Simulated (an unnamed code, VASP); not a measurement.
Two plane-wave programs on Ti

The input INCAR:

```
PREC = Accurate
ENCUT = 520
EDIFF = 1E-7
ISMEAR = 0
SIGMA = 0.1
LREAL = False
LASPH = True
NELM = 80
ALGO = Fast
ISIF = 2
LWAVE = False
LCHARG = False
GGA = PE
NBANDS = 19
```

Contents of KPOINTS:

```
regular mesh
0
Gamma
  14 14 8
```

File POSCAR:

```
Ti
1.0
    3.0641332776      0.0147499893      0.0047199966
   -1.5192927734      2.6406984067     -0.0022833551
    0.0074976000      0.0001405800      4.8414814800
Ti
2
Direct
    0.3386751293      0.6763739867      0.2535894153
    0.6613248707      0.3236260133      0.7464105847
```

Input for the unnamed code:

```yaml
crystal:
  lattice:
    - [3.0641332776, 0.0147499893, 0.0047199966]
    - [-1.5192927734, 2.6406984067, -0.0022833551]
    - [0.0074976, 0.00014058, 4.84148148]
  atoms:
    - { symbol: Ti, position: [0.3386751293, 0.6763739867, 0.2535894153] }
    - { symbol: Ti, position: [0.6613248707, 0.3236260133, 0.7464105847] }
basis:
  ecutwfc: 420
kpoints:
  mp_grid: { grid: [14, 14, 8] }
hamiltonian:
  xc: pbe
scf:
  occupations: { method: gaussian, width: 0.1 }
output:
  forces: true
  stress: true
  eigenvalues: true
```

Change from the starting cell: all atoms moved at random, cell strained at random.

Alike in both runs: task single point; functional PBE; k mesh 14 × 14 × 8; occupations gaussian, width 0.1 eV; no spin polarisation.

|  | VASP | unnamed code |
| --- | --- | --- |
| version | VASP 6.6.1 | unnamed code |
| potentials or method | VASP PAW PBE potentials, release 64 (Ti_sv) | scalar-relativistic, plane waves, PAW |
| plane-wave cutoff (eV) | 520 | 420 |
| valence electrons in the cell | 24 | 24 |

|  | VASP | unnamed code | unnamed code less VASP |
| --- | --- | --- | --- |
| gap on the k mesh at the Fermi level (eV) | none | none | - |
| pressure (GPa) | -11.0 | -10.9 | +0.12 |
| traceless stress, the component that is largest in VASP (GPa) | 0.63 | 0.63 | +0.004 |
| rms of the force components (eV/Å) | 0.053 | 0.053 | +0.0003 |

Atom by atom the forces differ by 0.000 eV/Å (rms over components). A gap of «none» marks a metal or a gap that the smearing closes.
